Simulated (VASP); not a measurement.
Wanted: the native input for a VASP 6.6.1 run.

```
Task                   : relaxation of cell and atoms
Functional             : PBE
Potentials or basis    : VASP PAW PBE potentials, release 64 (Sm_3, Zn, I), 4f in core
Cutoff                 : 500 eV
k mesh                 : 3 × 3 × 3
Occupations            : gaussian, width 0.2 eV
Spin                   : no spin polarisation
Dipole correction      : no
Mended                 : yes
Further INCAR settings : ALGO = Normal; EDIFF = 1e-07; IBRION = 2; EDIFFG = -0.08; NSW = 36; ISIF = 3
```

The structure of SmZn3I2 lies in POSCAR:

```
SmZn3I2
1.0
    3.2019799400      1.8486639800      5.1164113800
   -3.2019799400      1.8486639800      5.1164113800
    0.0000000000     -3.6973279600      5.1164113800
Sm Zn I
1 3 2
Direct
    0.0000000000      0.0000000000      0.0000000000
    0.0000000000      0.5000000000      0.0000000000
    0.5000000000      0.0000000000      0.0000000000
    0.0000000000      0.0000000000      0.5000000000
    0.6188781900      0.6188781900      0.6188781900
    0.3811218100      0.3811218100      0.3811218100
```

The cell was built from a structure type or drawn by symmetry, and may not be a known phase.

One way to write it, as run:

INCAR

```
  PREC = Accurate
  ENCUT = 500
  EDIFF = 1E-7
  ISMEAR = 0
  SIGMA = 0.2
  LREAL = F
  LASPH = T
  NELM = 200
  ALGO = Normal
  ISIF = 3
  LWAVE = F
  LCHARG = F
  GGA = PE
  IBRION = 2
  NSW = 36
  EDIFFG = -0.08
  GGA_COMPAT = F
  NELMIN = 4
  LMAXMIX = 6
```

KPOINTS

```
regular mesh
0
Gamma
  3 3 3
```

Potentials or basis: VASP PAW PBE potentials, release 64 (Sm_3, Zn, I), 4f in core.

The run is started by

```bash
$ cat potpaw_PBE.64/Sm_3/POTCAR potpaw_PBE.64/Zn/POTCAR potpaw_PBE.64/I/POTCAR > POTCAR
$ mpirun -np 1 vasp_std > vasp.out
```

Results of the run:

```json
{
 "Relaxed volume": "26.27 Å³/atom",
 "Relaxed cell": "a = 6.326 Å, b = 6.326 Å, c = 6.326 Å, α = 54.86°, β = 54.86°, γ = 54.86°",
 "Space group after relaxing (to 0.1 Å)": "R-3m (No. 166)",
 "Energy gained by relaxing": "118.3 meV/atom",
 "Ionic steps": "15",
 "Pressure after relaxing": "0.2 GPa",
 "Largest force after relaxing": "0.014 eV/Å",
 "Band gap on the k mesh": "zero (an odd number of electrons rules out a gap without spin polarisation)"
}
```

Caveat: the k points lie up to 0.43 Å⁻¹ apart in the final cell, too coarse for converged energies and pressures of a metal; spin-orbit coupling is left out, which moves the levels of the heavy elements; the 4f electrons are frozen in the core, so they carry no moment and show no levels; an odd number of electrons without spin polarisation forces a metal; a magnetic or distorted state may lie lower; the run has no spin polarisation.

Wall time 6.3 min on 1 thread of AMD EPYC 9R45 (Zen 5) (shared host), peak memory 0.34 GiB.
